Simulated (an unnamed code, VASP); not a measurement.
Two plane-wave programs on FeO

File INCAR:

```
PREC = Accurate
ENCUT = 600
EDIFF = 1E-6
ISMEAR = -1
SIGMA = 0.0838
LREAL = F
LASPH = T
NELM = 200
ALGO = Normal
ISIF = 2
LWAVE = F
LCHARG = F
ISPIN = 2
MAGMOM = 4 4 0 0
LORBIT = 11
LMAXMIX = 4
LDAU = T
LDAUTYPE = 2
LDAUL = 2 -1
LDAUU = 3.75 0
LDAUJ = 0 0
LDAUPRINT = 1
GGA = PE
NBANDS = 26
ISYM = 0
GGA_COMPAT = F
```

File KPOINTS:

```
Automatic mesh
0
Gamma
  7 7 7
```

File POSCAR:

```
FeO
1.0
    4.4276152500      2.2138076300      2.2138076300
    2.2138076300      4.4276152500      2.2138076300
    2.2138076300      2.2138076300      4.4276152500
Fe O
2 2
Direct
    0.0000000000      0.0000000000      0.0000000000
    0.5000000000      0.5000000000      0.5000000000
    0.2500000000      0.2500000000      0.2500000000
    0.7500000000      0.7500000000      0.7500000000
```

Input for the unnamed code:

```yaml
crystal:
  lattice:
    - [4.42761525, 2.21380763, 2.21380763]
    - [2.21380763, 4.42761525, 2.21380763]
    - [2.21380763, 2.21380763, 4.42761525]
  atoms:
    - { symbol: Fe, position: [0.0, 0.0, 0.0], spin: 4.0 }
    - { symbol: Fe, position: [0.5, 0.5, 0.5], spin: 4.0 }
    - { symbol: O, position: [0.25, 0.25, 0.25] }
    - { symbol: O, position: [0.75, 0.75, 0.75] }
  symmetry: { detect: false, time_reversal: true }
kpoints:
  mp_grid: { grid: [7, 7, 7], shift: [0, 0, 0] }
  band_path:
    path:
      - [0.0, 0.0, 0.0]
      - [0.5, 1.0, 0.5]
      - [0.875, 1.25, 0.875]
      - [1.125, 1.125, 0.75]
      - [0.0, 0.0, 0.0]
      - [1.0, 1.0, 1.0]
      - [1.0, 1.25, 0.75]
      - [0.5, 1.0, 0.5]
    npoints: 8
magnetization:
  spin_polarized: true
scf:
  occupations: { method: fermi_dirac, width: 0.0838 }
  lower_state_search: "off"
  max_iter: 200
hamiltonian:
  pseudopotentials: { kind: paw }
  xc: pbe
  hubbard:
    projectors: all-electron-ortho-atomic
    sites: [{ species: Fe, l: d, u_eff: 3.75 }]
basis:
  ecutwfc: 420
  fft_grid_basis: typed
output:
  forces: true
  stress: true
  eigenvalues: true
  bader: true
  populations: true
  elf: true
  write_potential: true
  volumetric_format: npy
  dos:
    e_range: [-12, 8]
    de: 0.05
    projected: { site_lists: { Fe: [Fe], O: [O] } }
checkpoint:
  read: saved_state
```

Alike in both runs: task single point; functional PBE; k mesh 7 × 7 × 7; occupations fermi-dirac, width 0.0838 eV; collinear spin; Hubbard terms Fe d U = 3.75 eV.

|  | VASP | unnamed code |
| --- | --- | --- |
| version | VASP 6.6.1 | unnamed code |
| potentials or method | VASP PAW PBE potentials, release 64 (Fe, O), cutoff 600 eV | PAW plane waves |
| valence electrons in the cell | 28 | 44 |

|  | VASP | unnamed code | unnamed code less VASP |
| --- | --- | --- | --- |
| pressure (GPa) | -12.4 | -3.5 | +8.87 |
| traceless stress, the component that is largest in VASP (GPa) | -0.02 | 1.14 | +1.156 |
| net moment per atom (μB) | 2.00 | 0.00 | -2.004 |
| size of the moment on the site where the two differ most (μB) | 3.81 | 3.46 | -0.344 |

The net moments are unlike, so the other rows may belong to different states. Site moments also hang on the region over which each program counts them. The programs project onto different local orbitals, so the same U acts differently, and such runs can settle in different states. VASP's potentials hold 28 valence electrons a cell and the unnamed code's 44, so a difference there can come from the potentials and not from the codes. The unnamed code's warnings: seeded moment not kept.
